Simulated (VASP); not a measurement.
Set up this calculation in VASP 6.6.1, as the native input.

| Item | Value |
| --- | --- |
| Task | single point |
| Functional | PBEsol |
| Dispersion | D3(BJ) |
| Potentials or basis | VASP PAW PBE potentials, release 64 (Ga_d, N) |
| Cutoff | 520 eV |
| k mesh | 12 × 12 × 1 |
| Occupations | gaussian, width 0.04 eV |
| Spin | no spin polarisation |
| Dipole correction | yes |
| Further INCAR settings | ALGO = Normal; EDIFF = 1e-06; NBANDS = 16; NELMDL = -8 |

The structure of GaN (g.b) lies in POSCAR:

```
GaN
1.0
    3.1800181593      0.0000000000      0.0000000000
   -1.5900090797      2.7539765105      0.0000000000
    0.0000000000      0.0000000000     21.4000000000
Ga N
1 1
Direct
    0.3333333333      0.6666666667      0.6460413581
    0.0000000000      0.0000000000      0.6473504369
```

The input as run:

INCAR

```
  ALGO = Normal
  DIPOL = 0.5 0.5 0.647
  EDIFF = 1E-6
  ENCUT = 520
  GGA = PS
  GGA_COMPAT = F
  IDIPOL = 3
  ISIF = 2
  ISMEAR = 0
  IVDW = 12
  LASPH = T
  LCHARG = F
  LDIPOL = T
  LREAL = F
  LWAVE = F
  NBANDS = 16
  NELM = 120
  NELMDL = -8
  PREC = Accurate
  SIGMA = 0.04
```

KPOINTS

```
k-points
0
Gamma
  12 12 1
```

Potentials or basis: VASP PAW PBE potentials, release 64 (Ga_d, N).

Run with:

```sh
$ cat potpaw_PBE.64/Ga_d/POTCAR potpaw_PBE.64/N/POTCAR > POTCAR
$ mpirun -np 1 vasp_std > vasp.out
```

It gave:

The largest force is 0.106 eV/Å, the band gap on the k mesh is 2.35 eV, indirect (least direct gap 2.59 eV) and the dispersion energy per atom is -0.066 eV.

Caveat: the PAW data sets were made with another functional, which shifts forces and pressure a little.

Run time: 2.1 min on 1 thread of AMD EPYC 7R13 (shared host), peak memory 0.28 GiB.
